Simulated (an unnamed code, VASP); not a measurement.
One calculation of HC10, two programs

Contents of INCAR:

```
SYSTEM = HC10
PREC     = Accurate       ! precision mode
ENCUT    = 520            ! plane-wave cutoff, eV
EDIFF    = 1E-6           ! SCF threshold, eV
ISMEAR   = 0              ! smearing method
SIGMA    = 0.1            ! smearing width, eV
LREAL    = Auto         
LASPH    = .TRUE.         ! aspherical terms in the spheres
NELM     = 80             ! most SCF steps
ALGO     = Normal         ! electronic algorithm
ISIF     = 2              ! what is computed and relaxed
LWAVE    = .FALSE.        ! write WAVECAR
LCHARG   = .FALSE.        ! write CHGCAR
LDIPOL   = .TRUE.       
IDIPOL   = 3            
DIPOL    = 0.5 0.5 0.302
GGA      = PE             ! functional
NBANDS   = 58             ! bands
```

KPOINTS

```
regular mesh
0
G
  4 3 1
  0 0 0
```

Contents of POSCAR:

```
HC10
1.0
    8.5436715410      0.0000000000      0.0000000000
   -2.1359178852      8.6110540228      0.0000000000
    0.0000000000      0.0000000000     22.7788015587
C H
20 2
Direct
    0.0782061927      0.9794914374      0.1756018634
    0.5782061927      0.9794914374      0.1756018634
    0.4115395260      0.9794914374      0.1756018634
    0.9115395260      0.9794914374      0.1756018634
    0.3230790520      0.9589828748      0.2291807119
    0.8230790520      0.9589828748      0.2291807119
    0.1564123854      0.9589828748      0.2291807119
    0.6564123854      0.9589828748      0.2291807119
    0.0669021191      0.9383827998      0.2826780623
    0.5669021191      0.9383827998      0.2826780623
    0.4022889535      0.9383826011      0.2826780666
    0.9022889535      0.9383826011      0.2826780666
    0.3111130358      0.9176686260      0.3364248459
    0.8111130358      0.9176686260      0.3364248459
    0.1477209834      0.9176686383      0.3364247639
    0.6477209834      0.9176686383      0.3364247639
    0.0473696299      0.8987954532      0.3853929922
    0.5473696299      0.8987954532      0.3853929922
    0.4020260968      0.8987947219      0.3853934781
    0.9020260968      0.8987947219      0.3853934781
    0.2457674226      0.2321282990      0.4995342034
    0.3218471264      0.2321282990      0.4995342034
```

Input for the unnamed code:

```yaml
crystal:
  lattice:
    - [8.543671541, 0.0, 0.0]
    - [-2.1359178852, 8.6110540228, 0.0]
    - [0.0, 0.0, 22.7788015587]
  atoms:
    - { symbol: C, position: [0.0782061927, 0.9794914374, 0.1756018634] }
    - { symbol: C, position: [0.5782061927, 0.9794914374, 0.1756018634] }
    - { symbol: C, position: [0.411539526, 0.9794914374, 0.1756018634] }
    - { symbol: C, position: [0.911539526, 0.9794914374, 0.1756018634] }
    - { symbol: C, position: [0.323079052, 0.9589828748, 0.2291807119] }
    - { symbol: C, position: [0.823079052, 0.9589828748, 0.2291807119] }
    - { symbol: C, position: [0.1564123854, 0.9589828748, 0.2291807119] }
    - { symbol: C, position: [0.6564123854, 0.9589828748, 0.2291807119] }
    - { symbol: C, position: [0.0669021191, 0.9383827998, 0.2826780623] }
    - { symbol: C, position: [0.5669021191, 0.9383827998, 0.2826780623] }
    - { symbol: C, position: [0.4022889535, 0.9383826011, 0.2826780666] }
    - { symbol: C, position: [0.9022889535, 0.9383826011, 0.2826780666] }
    - { symbol: C, position: [0.3111130358, 0.917668626, 0.3364248459] }
    - { symbol: C, position: [0.8111130358, 0.917668626, 0.3364248459] }
    - { symbol: C, position: [0.1477209834, 0.9176686383, 0.3364247639] }
    - { symbol: C, position: [0.6477209834, 0.9176686383, 0.3364247639] }
    - { symbol: C, position: [0.0473696299, 0.8987954532, 0.3853929922] }
    - { symbol: C, position: [0.5473696299, 0.8987954532, 0.3853929922] }
    - { symbol: C, position: [0.4020260968, 0.8987947219, 0.3853934781] }
    - { symbol: C, position: [0.9020260968, 0.8987947219, 0.3853934781] }
    - { symbol: H, position: [0.2457674226, 0.232128299, 0.4995342034] }
    - { symbol: H, position: [0.3218471264, 0.232128299, 0.4995342034] }
basis:
  ecutwfc: 420
kpoints:
  mp_grid: { grid: [4, 3, 1] }
hamiltonian:
  xc: pbe
  pseudopotentials: { kind: paw, paw: { folder: soft_1 } }
scf:
  occupations: { method: gaussian, width: 0.1 }
output:
  forces: true
  eigenvalues: true
efield:
  axis: 3
  dipole_correction: true
  ramp_width: 0.04
```

Alike in both runs: task single point; functional PBE; k mesh 4 × 3 × 1; occupations gaussian, width 0.1 eV; no spin polarisation.

```csv
,VASP,unnamed code
version,VASP 6.6.1,unnamed code
potentials or method,"VASP PAW PBE potentials, release 64 (C, H)","scalar-relativistic, plane waves, PAW"
plane-wave cutoff (eV),520,420
valence electrons in the cell,82,82
```

```tsv
	VASP	unnamed code	unnamed code less VASP
gap on the k mesh at the Fermi level (eV)	0.26	0.26	+0.001
least direct gap on the mesh (eV)	0.36	0.36	-0.007
rms of the force components (eV/Å)	1.927	1.931	+0.0041
```

Atom by atom the forces differ by 0.025 eV/Å (rms over components).

Cost of the runs:

- unnamed code: 84 s of wall time on 2 threads of an Arm Neoverse N1, started by `dft run input.yaml --threads 2 --pin off --max-ram 6144MiB --backend cpu --events-out ev --progress --plain --runs-dir out`.

Each run was timed once on a host shared with other jobs, which can slow it. A run may also have computed things that aren't shown. The unnamed code was a development build.
